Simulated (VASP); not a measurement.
# SrCl2 (Fm-3m) in VASP: a series of runs

The runs below take SrCl2 through elastic constants, with PBEsol.

Everything below comes from runs of VASP 6.6.1. Logs are shortened: lines on timing, memory, paths and dates and some standing lists are left out, and cuts for length are marked.

**1. The cell of the first run**

The structure is cubic, space group Fm-3m (No. 225). The conventional cell has a = 6.604 Å, b = 6.604 Å, c = 6.604 Å, α = 90.00°, β = 90.00°, γ = 90.00°. Sr (site symmetry m-3m) has 8 Cl at 2.86 Å within 3.8 Å. Cl (site symmetry -43m) has 4 Sr at 2.86 Å and 6 Cl at 3.30 Å within 3.8 Å.

**2. Elastic constants, PBEsol**

INCAR reads:

```
ALGO     = Normal         # electronic algorithm
EDIFF    = 1E-8           # SCF threshold, eV
ENCUT    = 600            # plane-wave cutoff, eV
GGA      = PS             # functional
IBRION   = 6              # ionic algorithm
ISIF     = 3              # what is computed and relaxed
ISMEAR   = 0              # smearing method
LASPH    = True           # aspherical terms in the spheres
LCHARG   = True           # write CHGCAR
LREAL    = False          # projectors in reciprocal space
LWAVE    = False          # write WAVECAR
NELM     = 80             # most SCF steps
NFREE    = 2            
NSW      = 1              # ionic steps
POTIM    = 0.015          # step
PREC     = Accurate       # precision mode
SIGMA    = 0.01           # smearing width, eV
```

KPOINTS reads:

```
k-points
0
Gamma
  6 6 6
```

POSCAR reads:

```
SrCl2
1.0
    0.0000000000      3.3017658278      3.3017658278
    3.3017658278      0.0000000000      3.3017658278
    3.3017658278      3.3017658278      0.0000000000
Sr Cl
1 2
Direct
    0.0000000000      0.0000000000      0.0000000000
    0.2500000000      0.2500000000      0.2500000000
    0.7500000000      0.7500000000      0.7500000000
```

Potentials or basis: VASP PAW PBE potentials, release 64 (Sr_sv, Cl).

The run is started by

```
$ cat potpaw_PBE.64/Sr_sv/POTCAR potpaw_PBE.64/Cl/POTCAR > POTCAR
$ mpirun -np 1 vasp_std > vasp.out
```

OUTCAR:

```text
EDIFF = 1E-8
   ENCUT = 600
   GGA = PS
   IBRION = 6
   ISIF = 3
   ISMEAR = 0
   LASPH = True
   LREAL = False
   NELM = 80
   NFREE = 2
   NSW = 1
   POTIM = 0.015
   PREC = Accurate

 ion  position               nearest neighbor table
   1  0.000  0.000  0.000-   3 2.86   3 2.86   3 2.86   2 2.86   3 2.86   2 2.86   2 2.86   2 2.86

   2  0.250  0.250  0.250-   1 2.86   1 2.86   1 2.86   1 2.86
   3  0.750  0.750  0.750-   1 2.86   1 2.86   1 2.86   1 2.86

  LATTYP: Found a face centered cubic cell.
 ALAT       =     6.6035316556

  Lattice vectors:

 A1 = (   0.0000000000,   3.3017658278,   3.3017658278)
 A2 = (   3.3017658278,   0.0000000000,   3.3017658278)
 A3 = (   3.3017658278,   3.3017658278,   0.0000000000)

Analysis of symmetry for initial positions (statically):
=====================================================================
 Subroutine PRICEL returns:
 Original cell was already a primitive cell.

 Routine SETGRP: Setting up the symmetry group for a
 face centered cubic supercell.

 Subroutine GETGRP returns: Found 48 space group operations
 (whereof 48 operations were pure point group operations)
 out of a pool of 48 trial point group operations.

The static configuration has the point symmetry O_h .

Analysis of symmetry for dynamics (positions and initial velocities):
=====================================================================
 Subroutine PRICEL returns:
 Original cell was already a primitive cell.

 Routine SETGRP: Setting up the symmetry group for a
 face centered cubic supercell.

 Subroutine GETGRP returns: Found 48 space group operations
 (whereof 48 operations were pure point group operations)
 out of a pool of 48 trial point group operations.

The dynamic configuration has the point symmetry O_h .

 Subroutine INISYM returns: Found 48 space group operations
 (whereof 48 operations are pure point group operations),
 and found     1 'primitive' translations

----------------------------------------------------------------------------------------

                                     Primitive cell

  volume of cell :      71.9894

  direct lattice vectors                    reciprocal lattice vectors
     0.000000000  3.301765828  3.301765828    -0.151434119  0.151434119  0.151434119
     3.301765828  0.000000000  3.301765828     0.151434119 -0.151434119  0.151434119
     3.301765828  3.301765828  0.000000000     0.151434119  0.151434119 -0.151434119

  length of vectors
     4.669402013  4.669402013  4.669402013     0.262291588  0.262291588  0.262291588

  position of ions in fractional coordinates (direct lattice)
     0.000000000  0.000000000  0.000000000
     0.250000000  0.250000000  0.250000000
     0.750000000  0.750000000  0.750000000

  ion indices of the primitive-cell ions
   primitive index   ion index
                 1           1
                 2           2
                 3           3

----------------------------------------------------------------------------------------

 KPOINTS: k-points

Automatic generation of k-mesh.
 Grid dimensions read from file:
 generate k-points for:    6    6    6

 Generating k-lattice:

  Cartesian coordinates                     Fractional coordinates (reciprocal lattice)
    -0.025239020  0.025239020  0.025239020     0.166666667  0.000000000  0.000000000
     0.025239020 -0.025239020  0.025239020     0.000000000  0.166666667  0.000000000
     0.025239020  0.025239020 -0.025239020     0.000000000  0.000000000  0.166666667

  Length of vectors
     0.043715265  0.043715265  0.043715265

  Shift w.r.t. Gamma in fractional coordinates (k-lattice)
     0.000000000  0.000000000  0.000000000

 Subroutine IBZKPT returns following result:
[... 74 lines left out ...]
  energy-cutoff  :      600.00
  volume of cell :       71.99
 maximum number of plane-waves:      2424
 NGX is ok and might be reduce to    40

--------------------------------------- Ionic step        1  -------------------------------------------

 number of electron      24.0000003 magnetization

 Free energy of the ion-electron system (eV)
  ---------------------------------------------------
  ext. energy  EPLUGINS =         0.00000000
  ---------------------------------------------------
  free energy    TOTEN  =       -13.12550495 eV

  energy without entropy =      -13.12550495  energy(sigma->0) =      -13.12550495

------------------------ aborting loop because EDIFF is reached ----------------------------------------

  FORCE on cell =-STRESS in cart. coord.  units (eV):
  Direction    XX          YY          ZZ          XY          YZ          ZX
  --------------------------------------------------------------------------------------
  -------------------------------------------------------------------------------------
  Total        3.2862058      3.2862058      3.2862058     -0.0000000      0.0000000      0.0000000
  in kB       73.1368992     73.1368992     73.1368992     -0.0000000      0.0000000      0.0000000
  external PRESSURE =      73.1368992 kB  Pullay stress =       0.0000000 kB
[... 92 lines left out ...]
  FREE ENERGIE OF THE ION-ELECTRON SYSTEM (eV)
  ---------------------------------------------------
  free  energy   TOTEN  =       -13.0703795618 eV

  energy  without entropy=      -13.0703795618  energy(sigma->0) =      -13.07037956

 E-fermi :   1.5490     XC(G=0):  -9.3161

 val. band max:        1.4879358953   @ k =   0.5000   0.5000   0.0000
 cond. band min:       6.5674078828   @ k =   0.5000   0.0000   0.5000
 fundamental gap:      5.0794719875
 Fermi energy:         1.5490137506

 k-point     1 :       0.0000    0.0000    0.0000
  band No.  band energies     occupation
      1     -30.8922      2.00000
      2     -13.0087      2.00000
      3     -13.0087      2.00000
      4     -13.0080      2.00000
      5     -12.5358      2.00000
      6     -11.2282      2.00000
[... 433 lines left out ...]
      3     -13.2388      2.00000
      4     -13.0801      2.00000
      5     -11.5512      2.00000
      6     -11.0410      2.00000
[... 8 lines left out ...]
     15       9.0497      0.00000
     16       9.3303      0.00000

 [... further k-points ...]

[... ionic steps 4 to 14 ...]

--------------------------------------- Ionic step       15  -------------------------------------------

 number of electron      24.0000003 magnetization

------------------------ aborting loop because EDIFF is reached ----------------------------------------
[... 69 lines left out ...]
--------------------------------------- Ionic step       17  -------------------------------------------

 number of electron      24.0000002 magnetization

 Free energy of the ion-electron system (eV)
  ---------------------------------------------------
  ext. energy  EPLUGINS =         0.00000000
  ---------------------------------------------------
  free energy    TOTEN  =       -13.12497074 eV

  energy without entropy =      -13.12497074  energy(sigma->0) =      -13.12497074

 E-fermi :   1.4253     XC(G=0):  -9.2451

 val. band max:        1.2858699995   @ k =   0.0000   0.5000   0.5000
 cond. band min:       6.4729249315   @ k =   0.0000   0.5000   0.5000
 fundamental gap:      5.1870549321
 Fermi energy:         1.4253444866

 k-point     1 :       0.0000    0.0000    0.0000
  band No.  band energies     occupation
      1     -31.0496      2.00000
      2     -13.1584      2.00000
      3     -13.1566      2.00000
      4     -13.1546      2.00000
      5     -12.5982      2.00000
      6     -11.3339      2.00000
[... 433 lines left out ...]
      3     -13.3758      2.00000
      4     -13.2030      2.00000
      5     -11.7793      2.00000
      6     -11.1982      2.00000
[... 8 lines left out ...]
     15       9.0121      0.00000
     16       9.5631      0.00000

 [... further k-points ...]

------------------------ aborting loop because EDIFF is reached ----------------------------------------

  FORCE on cell =-STRESS in cart. coord.  units (eV):
  Direction    XX          YY          ZZ          XY          YZ          ZX
  --------------------------------------------------------------------------------------
  -------------------------------------------------------------------------------------
  Total        3.2883044      3.2874072      3.2874072      0.0000000      0.0858414      0.0000000
  in kB       73.1836036     73.1636366     73.1636366      0.0000000      1.9104628      0.0000000
  external PRESSURE =      73.1702923 kB  Pullay stress =       0.0000000 kB
[... 18 lines left out ...]
  FREE ENERGIE OF THE ION-ELECTRON SYSTEM (eV)
  ---------------------------------------------------
  free  energy   TOTEN  =       -13.1249707404 eV

  energy  without entropy=      -13.1249707404  energy(sigma->0) =      -13.12497074

 INTERNAL STRAIN TENSORS FROM STRAINED CELLS
 ============================================

 INTERNAL STRAIN TENSOR FOR ION    1 for displacements in x,y,z  (eV/Angst):
          X           Y           Z          XY          YZ          ZX
  --------------------------------------------------------------------------------
  x     0.00000     0.00000     0.00000    -0.00000     0.00000     0.00000
  y    -0.00000    -0.00000    -0.00000    -0.00000     0.00000    -0.00000
  z     0.00000    -0.00000     0.00000     0.00000     0.00000    -0.00000

 INTERNAL STRAIN TENSORS FROM DISPLACED ATOMS
 ============================================

 INTERNAL STRAIN TENSOR FOR ION    1 for displacements in x,y,z  (eV/Angst):
          X           Y           Z          XY          YZ          ZX
  --------------------------------------------------------------------------------
  x     0.00000     0.00000     0.00000     0.00000     0.00000     0.00000
  y     0.00000     0.00000     0.00000     0.00000     0.00000     0.00000
  z     0.00000     0.00000     0.00000     0.00000     0.00000     0.00000

 INTERNAL STRAIN TENSOR FOR ION    3 for displacements in x,y,z  (eV/Angst):
          X           Y           Z          XY          YZ          ZX
  --------------------------------------------------------------------------------
  x     0.00000     0.00000     0.00000     0.00000     5.72251     0.00000
  y     0.00000     0.00000     0.00000     0.00000     0.00000     5.72251
  z     0.00000     0.00000     0.00000     5.72251     0.00000     0.00000

 Eigenvectors and eigenvalues of the dynamical matrix
 ----------------------------------------------------

   1 f  =    6.811099 THz    42.795397 2PiTHz  227.193806 cm-1    28.168429 meV
             X         Y         Z           dx          dy          dz
      0.000000  0.000000  0.000000    -0.000000   -0.000000    0.000000
      1.650883  1.650883  1.650883     0.089144   -0.701028    0.024757
      4.952649  4.952649  4.952649    -0.089144    0.701028   -0.024757
[... 43 lines left out ...]
   9 f/i=    0.001027 THz     0.006456 2PiTHz    0.034272 cm-1     0.004249 meV
             X         Y         Z           dx          dy          dz
      0.000000  0.000000  0.000000     0.055038   -0.002579   -0.741287
      1.650883  1.650883  1.650883     0.035022   -0.001641   -0.471699
      4.952649  4.952649  4.952649     0.035022   -0.001641   -0.471699

--------------------------------------------------------------------------------------------------------

 ELASTIC MODULI CONTR FROM IONIC RELAXATION (kBar)
 Direction    XX          YY          ZZ          XY          YZ          ZX
 --------------------------------------------------------------------------------
 XX          -0.0000      0.0000     -0.0000     -0.0000     -0.0000      0.0000
 YY           0.0000     -0.0000     -0.0000     -0.0000      0.0000     -0.0000
 ZZ          -0.0000     -0.0000     -0.0000     -0.0000     -0.0000     -0.0000
 XY          -0.0000     -0.0000     -0.0000   -216.5999     -0.0000     -0.0000
 YZ          -0.0000      0.0000     -0.0000     -0.0000   -216.5999      0.0000
 ZX           0.0000     -0.0000     -0.0000     -0.0000      0.0000   -216.5999
 --------------------------------------------------------------------------------

 TOTAL ELASTIC MODULI (kBar)
 Direction    XX          YY          ZZ          XY          YZ          ZX
 --------------------------------------------------------------------------------
 XX        1050.7929    399.6323    399.6323      0.0000     -0.0000      0.0000
 YY         399.6323   1050.7929    399.6323     -0.0000      0.0000     -0.0000
 ZZ         399.6323    399.6323   1050.7929     -0.0000     -0.0000      0.0000
 XY           0.0000     -0.0000     -0.0000    128.0896     -0.0000     -0.0000
 YZ          -0.0000      0.0000     -0.0000     -0.0000    128.0896      0.0000
 ZX           0.0000     -0.0000      0.0000     -0.0000      0.0000    128.0896
 --------------------------------------------------------------------------------
```

It took 15 min on 1 thread of Intel Xeon Platinum 8488C (Sapphire Rapids), shared host; peak memory 0.33 GiB.

What came out:

```yaml
Elastic_constants_C11_C12_C44: 112, 47, 13 GPa
Voigt_bulk_modulus: 69 GPa
Highest_phonon_frequency_at_Γ_LO-TO_splitting_left_out: 227 cm⁻¹
```

Phonon frequencies in cm⁻¹ (negative: imaginary):
```tsv
q point	frequencies
(0.000, 0.000, 0.000)	0 0 0 195 195 195 227 227 227
```

Elastic tensor in Voigt notation (GPa, in the Cartesian axes of the cell as first typed):
```
112  47  47   0   0   0
 47 112  47   0   0   0
 47  47 112   0   0   0
  0   0   0  13   0   0
  0   0   0   0  13   0
  0   0   0   0   0  13
```

Clamped-ion elastic tensor (GPa):
```
112  47  47   0   0   0
 47 112  47   0   0   0
 47  47 112   0   0   0
  0   0   0  34   0   0
  0   0   0   0  34   0
  0   0   0   0   0  34
```

Pressure term: the cell is under a pressure of 7.3 GPa, the mean of the first three numbers on OUTCAR's first "in kB" line. VASP's IBRION = 6 tables leave the pressure out of the nine constants of the upper-left block (C11, C12, …, C33). This is a convention, and it matters only for a stressed cell: the moduli and the test of stability need the slopes of stress against strain, which include it. So 7.3 GPa was added to those nine, and the others, such as C44, are unchanged. That makes C11 112 GPa in place of 105, and the Voigt bulk modulus 69 GPa in place of 62. The table in the OUTCAR excerpt is as VASP printed it.

Caveat: the cell is under stress, which shifts elastic constants; the PAW data sets were made with another functional, which shifts forces and pressure a little.

**3. Elastic constants, PBEsol**

This run uses another cell than the first one, of 25.20 Å³/atom.

INCAR reads:

```
ALGO = Normal ; EDIFF = 1E-8
ENCUT = 600 ; GGA = PS
IBRION = 6 ; ISIF = 3
ISMEAR = 0 ; LASPH = True
LCHARG = False ; LREAL = False
LWAVE = False ; NBANDS = 19
NELM = 100 ; NFREE = 2
NSW = 1 ; POTIM = 0.015
PREC = Accurate ; SIGMA = 0.01
```

KPOINTS is that of step 2.

POSCAR reads:

```
SrCl2
1.0
    0.0000000000      3.3561291354      3.3561291354
    3.3561291354      0.0000000000      3.3561291354
    3.3561291354      3.3561291354      0.0000000000
Sr Cl
1 2
Direct
    0.0000000000      0.0000000000      0.0000000000
    0.2500000000      0.2500000000      0.2500000000
    0.7500000000      0.7500000000      0.7500000000
```

Potentials or basis: VASP PAW PBE potentials, release 64 (Sr_sv, Cl).

The run is started by

```
$ cat potpaw_PBE.64/Sr_sv/POTCAR potpaw_PBE.64/Cl/POTCAR > POTCAR
$ mpirun -np 1 vasp_std > vasp.out
```

It took 14 min on 1 thread of Intel Xeon Platinum 8488C (Sapphire Rapids), shared host; peak memory 0.37 GiB.

The run converged. Its results:

```yaml
Elastic_constants_C11_C12_C44: 97, 37, 12 GPa
Voigt_bulk_modulus: 57 GPa
Highest_phonon_frequency_at_Γ_LO-TO_splitting_left_out: 210 cm⁻¹
```

Phonon frequencies in cm⁻¹ (negative: imaginary):
```csv
q point,frequencies
"(0.000, 0.000, 0.000)",0 0 0 176 176 176 210 210 210
```

Elastic tensor in Voigt notation (GPa, in the Cartesian axes of the cell as first typed):
```
97 37 37  0  0  0
37 97 37  0  0  0
37 37 97  0  0  0
 0  0  0 12  0  0
 0  0  0  0 12  0
 0  0  0  0  0 12
```

Clamped-ion elastic tensor (GPa):
```
97 37 37  0  0  0
37 97 37  0  0  0
37 37 97  0  0  0
 0  0  0 27  0  0
 0  0  0  0 27  0
 0  0  0  0  0 27
```

Pressure term: here the cell is under a pressure of 4.3 GPa, so 4.3 GPa was added to the nine constants of the upper-left block (C11, C12, …, C33). That makes C11 97 GPa in place of 92, and the Voigt bulk modulus 57 GPa in place of 52.

Caveat: the cell is under stress, which shifts elastic constants; the PAW data sets were made with another functional, which shifts forces and pressure a little.

**4. Elastic constants, PBEsol**

This run uses another cell than the first one, of 26.22 Å³/atom.

INCAR reads:

```
ALGO     = Normal         # electronic algorithm
EDIFF    = 1E-8           # SCF threshold, eV
ENCUT    = 600            # plane-wave cutoff, eV
GGA      = PS             # functional
IBRION   = 6              # ionic algorithm
ISIF     = 3              # what is computed and relaxed
ISMEAR   = 0              # smearing method
LASPH    = True           # aspherical terms in the spheres
LCHARG   = False          # write CHGCAR
LREAL    = False          # projectors in reciprocal space
LWAVE    = False          # write WAVECAR
NELM     = 60             # most SCF steps
NFREE    = 2            
NSW      = 1              # ionic steps
POTIM    = 0.015          # step
PREC     = Accurate       # precision mode
SIGMA    = 0.01           # smearing width, eV
```

KPOINTS is that of step 3.

POSCAR reads:

```
SrCl2
1.0
    0.0000000000      3.4007299197      3.4007299197
    3.4007299197      0.0000000000      3.4007299197
    3.4007299197      3.4007299197      0.0000000000
Sr Cl
1 2
Direct
    0.0000000000      0.0000000000      0.0000000000
    0.2500000000      0.2500000000      0.2500000000
    0.7500000000      0.7500000000      0.7500000000
```

The run is started by

```
$ cat potpaw_PBE.64/Sr_sv/POTCAR potpaw_PBE.64/Cl/POTCAR > POTCAR
$ mpirun -np 1 vasp_std > vasp.out
```

It took 11 min on 1 thread of Intel Xeon Platinum 8488C (Sapphire Rapids), shared host; peak memory 0.37 GiB.

The run converged. Its results:

```
Elastic constants C11, C12, C44                         : 85, 29, 11 GPa
Voigt bulk modulus                                      : 48 GPa
Highest phonon frequency at Γ, LO-TO splitting left out : 196 cm⁻¹
```

Phonon frequencies in cm⁻¹ (negative: imaginary):
| q point | frequencies |
| --- | --- |
| (0.000, 0.000, 0.000) | 0 0 0 160 160 160 196 196 196 |

Elastic tensor in Voigt notation (GPa, in the Cartesian axes of the cell as first typed):
```
85 29 29  0  0  0
29 85 29  0  0  0
29 29 85  0  0  0
 0  0  0 11  0  0
 0  0  0  0 11  0
 0  0  0  0  0 11
```

Clamped-ion elastic tensor (GPa):
```
85 29 29  0  0  0
29 85 29  0  0  0
29 29 85  0  0  0
 0  0  0 22  0  0
 0  0  0  0 22  0
 0  0  0  0  0 22
```

Pressure term: here the cell is under a pressure of 2.2 GPa, so 2.2 GPa was added to the nine constants of the upper-left block (C11, C12, …, C33). That makes C11 85 GPa in place of 83, and the Voigt bulk modulus 48 GPa in place of 46.

Caveat: the cell is under stress, which shifts elastic constants; the PAW data sets were made with another functional, which shifts forces and pressure a little.
